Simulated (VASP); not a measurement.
# Ti2TeS (P-6m2) in VASP: further runs

The runs below take Ti2TeS through single point, with PBE.

Everything below comes from runs of VASP 6.6.1. Logs are shortened: lines on timing, memory, paths and dates and some standing lists are left out, and cuts for length are marked.

## 1. The cell of the first run

It takes space group P-6m2 (No. 187, hexagonal). The conventional cell has a = 3.461 Å, b = 3.461 Å, c = 6.938 Å, α = 90.00°, β = 90.00°, γ = 120.00°. Within 3.3 Å of Ti (site symmetry 3m) lie 3 S at 2.52 Å and 3 Te at 2.78 Å and 1 Ti at 3.07 Å. Te (site symmetry -6m2) has 6 Ti at 2.78 Å and 6 Te at 3.46 Å and 2 S at 3.47 Å within 3.7 Å. S (site symmetry -6m2) has 6 Ti at 2.52 Å within 3.3 Å.

## 2. Single point, PBE, collinear spin

INCAR reads:

```
PREC = Accurate
ENCUT = 500
EDIFF = 1E-6
ISMEAR = 0
SIGMA = 0.15
LREAL = False
LASPH = True
NELM = 200
ALGO = Normal
ISIF = 2
LWAVE = False
LCHARG = False
ISPIN = 2
MAGMOM = 1 1 0 0
LORBIT = 11
LMAXMIX = 4
GGA = PE
NBANDS = 30
GGA_COMPAT = False
```

KPOINTS reads:

```
regular mesh
0
Gamma
  5 5 2
```

POSCAR reads:

```
Ti2TeS
1.0
    3.4606919772      0.0000000000      0.0000000000
   -1.7303459886      2.9970471669      0.0000000000
    0.0000000000      0.0000000000      6.9381990763
Ti Te S
2 1 1
Direct
    0.3333333333      0.6666666667      0.7215819459
    0.3333333333      0.6666666667      0.2784180541
    0.0000000000      0.0000000000      0.0000000000
    0.0000000000      0.0000000000      0.5000000000
```

Potentials or basis: VASP PAW PBE potentials, release 64 (Ti_sv, Te, S).

Started as:

```console
$ cat potpaw_PBE.64/Ti_sv/POTCAR potpaw_PBE.64/Te/POTCAR potpaw_PBE.64/S/POTCAR > POTCAR
$ mpirun -np 1 vasp_std > vasp.out
```

OUTCAR:

```text
PREC = Accurate
   ENCUT = 500
   EDIFF = 1E-6
   ISMEAR = 0
   LREAL = False
   LASPH = True
   NELM = 200
   ISIF = 2
   ISPIN = 2
   LORBIT = 11
   GGA = PE

 ion  position               nearest neighbor table
   1  0.333  0.667  0.722-   4 2.52   4 2.52   4 2.52   3 2.78   3 2.78   3 2.78
   2  0.333  0.667  0.278-   4 2.52   4 2.52   4 2.52   3 2.78   3 2.78   3 2.78
   3  0.000  0.000  0.000-   1 2.78   2 2.78   1 2.78   2 2.78   1 2.78   2 2.78
   4  0.000  0.000  0.500-   1 2.52   2 2.52   1 2.52   2 2.52   1 2.52   2 2.52

  LATTYP: Found a hexagonal cell.
 ALAT       =     3.4606919772
 C/A-ratio  =     2.0048588901

  Lattice vectors:

 A1 = (   3.4606919772,   0.0000000000,   0.0000000000)
 A2 = (  -1.7303459886,   2.9970471669,   0.0000000000)
 A3 = (   0.0000000000,   0.0000000000,   6.9381990763)

Analysis of symmetry for initial positions (statically):
=====================================================================
 Subroutine PRICEL returns:
 Original cell was already a primitive cell.

 Routine SETGRP: Setting up the symmetry group for a
 hexagonal supercell.

 Subroutine GETGRP returns: Found 12 space group operations
 (whereof 12 operations were pure point group operations)
 out of a pool of 24 trial point group operations.

The static configuration has the point symmetry D_3h.

Analysis of symmetry for dynamics (positions and initial velocities):
=====================================================================
 Subroutine PRICEL returns:
 Original cell was already a primitive cell.

 Routine SETGRP: Setting up the symmetry group for a
 hexagonal supercell.

 Subroutine GETGRP returns: Found 12 space group operations
 (whereof 12 operations were pure point group operations)
 out of a pool of 24 trial point group operations.

The dynamic configuration has the point symmetry D_3h.

Analysis of structural, dynamic, and magnetic symmetry:
=====================================================================
 Subroutine PRICEL returns:
 Original cell was already a primitive cell.

 Routine SETGRP: Setting up the symmetry group for a
 hexagonal supercell.

 Subroutine GETGRP returns: Found 12 space group operations
 (whereof 12 operations were pure point group operations)
 out of a pool of 24 trial point group operations.

The overall configuration has the point symmetry D_3h.
[... 112 lines left out ...]
   LORBIT       =     11    0 simple, 1 ext, 2 COOP (PROOUT), +10 PAW based schemes
   GGA     = PE    functional components
   LHFCALC =     F    Hartree Fock is set to
   AEXX    =    0.0000 exact exchange contribution
   IVDW    =     0    specifies the selected vdW correction
   LEPSILON=     F    determine dielectric tensor
   LRPA    =     F    only Hartree local field effects (RPA)
 spin polarized calculation
 Gauss-broadening in eV      SIGMA  =   0.15
  energy-cutoff  :      500.00
  volume of cell :       71.96
 maximum number of plane-waves:      1862
 NGX is ok and might be reduce to    28

 number of electron      36.0000001 magnetization      -0.0162011

 number of electron      36.0000001 magnetization       0.0000745

 Free energy of the ion-electron system (eV)
  ---------------------------------------------------
  ext. energy  EPLUGINS =         0.00000000
  ---------------------------------------------------
  free energy    TOTEN  =       -26.85532861 eV

  energy without entropy =      -26.84165643  energy(sigma->0) =      -26.84849252

 E-fermi :   9.7609     XC(G=0): -11.2739

 val. band max:        9.7060944795   @ k =   0.0000   0.0000   0.0000
 cond. band min:       9.7735584080   @ k =   0.0000   0.0000   0.5000
 fundamental gap:      0.0674639285
 Fermi energy:         9.7609499537

 spin component 1

 k-point     1 :       0.0000    0.0000    0.0000
  band No.  band energies     occupation
      1     -47.5999      1.00000
      2     -47.5877      1.00000
      3     -24.0600      1.00000
      4     -23.9184      1.00000
      5     -23.7931      1.00000
      6     -23.7931      1.00000
[... 319 lines left out ...]
     29      16.7889      0.00000
     30      16.9470      0.00000
 Fermi energy:         9.7609499537

 spin component 2

 k-point     1 :       0.0000    0.0000    0.0000
  band No.  band energies     occupation
      1     -47.5998      1.00000
      2     -47.5876      1.00000
      3     -24.0599      1.00000
      4     -23.9184      1.00000
      5     -23.7930      1.00000
      6     -23.7930      1.00000
[... 319 lines left out ...]
     29      16.7889      0.00000
     30      16.9470      0.00000

------------------------ aborting loop because EDIFF is reached ----------------------------------------

  FORCE on cell =-STRESS in cart. coord.  units (eV):
  Direction    XX          YY          ZZ          XY          YZ          ZX
  --------------------------------------------------------------------------------------
  -------------------------------------------------------------------------------------
  Total       -0.0524467     -0.0524467      0.0415601      0.0000000      0.0000000      0.0000000
  in kB       -1.1676839     -1.1676839      0.9253030      0.0000000      0.0000000      0.0000000
  external PRESSURE =      -0.4700216 kB  Pullay stress =       0.0000000 kB

 VOLUME and BASIS-vectors are now :
 -----------------------------------------------------------------------------
  energy-cutoff  :      500.00
  volume of cell :       71.96
      direct lattice vectors                 reciprocal lattice vectors
     3.460691977  0.000000000  0.000000000     0.288959551  0.166830875  0.000000000
    -1.730345989  2.997047167  0.000000000     0.000000000  0.333661749  0.000000000
     0.000000000  0.000000000  6.938199076     0.000000000  0.000000000  0.144129621

 POSITION                                       TOTAL-FORCE (eV/Angst)
 -----------------------------------------------------------------------------------
     -0.00000      1.99803      5.00648         0.000000     -0.000000      0.005119
     -0.00000      1.99803      1.93172         0.000000     -0.000000     -0.005119
      0.00000      0.00000      0.00000        -0.000000      0.000000     -0.000000
      0.00000      0.00000      3.46910        -0.000000      0.000000     -0.000000
 -----------------------------------------------------------------------------------
    total drift:                                0.000001     -0.000001     -0.000000

  FREE ENERGIE OF THE ION-ELECTRON SYSTEM (eV)
  ---------------------------------------------------
  free  energy   TOTEN  =       -26.8553286139 eV

  energy  without entropy=      -26.8416564254  energy(sigma->0) =      -26.84849252

 total charge

# of ion       s       p       d       tot
------------------------------------------
    1        2.144   6.107   1.976  10.227
    2        2.144   6.107   1.976  10.227
    3        1.345   2.112   0.081   3.538
    4        1.313   2.420   0.000   3.733
--------------------------------------------------
tot          6.946  16.746   4.034  27.726

 magnetization (x)

# of ion       s       p       d       tot
------------------------------------------
    1        0.000   0.000   0.000   0.000
    2        0.000   0.000   0.000   0.000
    3       -0.000  -0.000  -0.000  -0.000
    4       -0.000  -0.000   0.000  -0.000
--------------------------------------------------
tot         -0.000  -0.000   0.000   0.000
```

It took 28 s on 1 thread of Intel Xeon (Emerald Rapids), shared host; peak memory 0.24 GiB.

What came out:

- Free energy: -26.8553 eV
- Pressure: 0.0 GPa
- Largest force: 0.005 eV/Å
- Band gap on the k mesh: zero (filled and empty bands overlap)
- Net moment: 0.00 μB per cell
- Valence electrons inside the program's atomic spheres: Ti 10.23; Te 3.54; S 3.73

Forces in eV/Å, atoms in the order of the input:
```
Ti   0.000  0.000  0.005
Ti   0.000  0.000 -0.005
Te   0.000  0.000  0.000
S    0.000  0.000  0.000
```

Levels at points of the mesh, in eV from the Fermi level:
Spin up:
```tsv
k point	band 16	band 17	band 18	band 19	band 20	band 21
(0.00, 0.00, 0.00)	-1.17	-1.17	-0.05	-0.05	1.00	1.00
(0.00, 0.00, 0.50)	-1.09	-0.71	0.01	0.01	0.31	0.31
```
Spin down:
```tsv
k point	band 16	band 17	band 18	band 19	band 20	band 21
(0.00, 0.00, 0.00)	-1.17	-1.17	-0.05	-0.05	1.00	1.00
(0.00, 0.00, 0.50)	-1.09	-0.71	0.01	0.01	0.31	0.31
```

Caveat: the k points lie up to 0.45 Å⁻¹ apart; spin-orbit coupling is left out, which moves the levels of the heavy elements.

## 3. Single point, PBE

INCAR reads:

```
  ALGO = Normal
  EDIFF = 1E-6
  ENCUT = 500
  GGA = PE
  GGA_COMPAT = F
  ISIF = 2
  ISMEAR = 0
  LASPH = T
  LCHARG = F
  LREAL = F
  LWAVE = F
  NBANDS = 26
  NELM = 120
  PREC = Accurate
  SIGMA = 0.1
```

KPOINTS reads:

```
k-points
0
Gamma
  12 12 6
```

POSCAR reads:

```
Ti2TeS
1.0
    3.4603692771      0.0000000000      0.0000000000
   -1.7301846385      2.9967677004      0.0000000000
    0.0000000000      0.0000000000      6.9301083402
Ti Te S
2 1 1
Direct
    0.3333333333      0.6666666667      0.7204749334
    0.3333333333      0.6666666667      0.2795250666
    0.0000000000      0.0000000000      0.0000000000
    0.0000000000      0.0000000000      0.5000000000
```

Potentials or basis: VASP PAW PBE potentials, release 64 (Ti_sv, Te, S).

Started as:

```console
$ cat potpaw_PBE.64/Ti_sv/POTCAR potpaw_PBE.64/Te/POTCAR potpaw_PBE.64/S/POTCAR > POTCAR
$ mpirun -np 1 vasp_std > vasp.out
```

Run time: 1.9 min. Hardware: 1 thread of Intel Xeon 8481C, shared host; peak memory 0.28 GiB.

Results (log left out):

* Free energy: -26.8973 eV
* Pressure: 0.0 GPa
* Largest force: 0.005 eV/Å
* Band gap on the k mesh: zero (bands 18 and 19 overlap by 0.33 eV)

Forces on the atoms (eV/Å):
```
Ti   0.000  0.000  0.005
Ti   0.000  0.000 -0.005
Te   0.000  0.000  0.000
S    0.000  0.000  0.000
```

Levels at points of the mesh, in eV from the Fermi level:
| k point | band 15 | band 16 | band 17 | band 18 | band 19 | band 20 | band 21 | band 22 |
| --- | --- | --- | --- | --- | --- | --- | --- | --- |
| (0.00, 0.00, 0.00) | -1.89 | -1.17 | -1.17 | -0.07 | -0.07 | 0.99 | 0.99 | 1.45 |
| (0.50, 0.00, 0.00) | -3.14 | -1.97 | -1.61 | -0.77 | 0.67 | 1.48 | 1.59 | 1.66 |
| (0.00, 0.00, 0.50) | -1.09 | -1.09 | -0.75 | -0.01 | -0.01 | 0.30 | 0.30 | 0.90 |
| (0.50, 0.00, 0.50) | -4.13 | -2.21 | -1.13 | -0.65 | 0.63 | 1.28 | 1.46 | 1.60 |

Caveat: spin-orbit coupling is left out, which moves the levels of the heavy elements.

The gap in the log of VASP goes by the Fermi energy; the results here count the filled bands.